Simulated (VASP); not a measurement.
A run of VASP 6.6.1:

INCAR

```
SYSTEM = Si3Ge
PREC = Accurate ; ENCUT = 500
EDIFF = 1E-7 ; ISMEAR = 0
SIGMA = 0.1 ; LREAL = .False.
LASPH = .True. ; NELM = 120
ALGO = Normal ; ISIF = 3
LWAVE = .False. ; LCHARG = .False.
GGA = PE ; IBRION = 2
NSW = 80 ; EDIFFG = -0.025
GGA_COMPAT = .False. ; NELMIN = 4
```

The input KPOINTS:

```
regular mesh
0
Gamma
  4 4 2
  0 0 0
```

Contents of POSCAR:

```
Si3Ge
1.0
   -3.9040863880     -0.0297297446     -0.0135408145
   -0.0191465875      0.0455132480     -5.5668149670
   -0.0594594891     -7.9070621009      0.0643755918
Si Ge
6 2
Direct
   -0.0086666041      0.2949703336      0.7613293879
    0.0631947882      0.2299799904      0.2299151224
    0.4356888453      0.7282118040      0.9807521759
    0.5263768549      0.8074520043      0.4857449759
    0.5426550752      0.4831511273      0.7607545312
    0.5277194832      0.5173225404      0.2590003281
    0.9312267832     -0.0417217019      1.0249081405
    0.9818047740     -0.0193660981      0.4975953383
```

Potentials or basis: VASP PAW PBE potentials, release 64 (Si, Ge_d).

Command:

```bash
$ cat potpaw_PBE.64/Si/POTCAR potpaw_PBE.64/Ge_d/POTCAR > POTCAR
$ mpirun -np 1 vasp_std > vasp.out
```

Hardware: 1 thread of Intel(R) Xeon(R) Platinum 8488C (Sapphire Rapids), with other jobs on the host.

Question: Estimate the wall time of this run.

Answer: It took 24 min on 1 thread of Intel(R) Xeon(R) Platinum 8488C (Sapphire Rapids), on a shared host, peak memory 0.3 GiB. Counts: scf iterations 213, k points 20, ion steps 24.
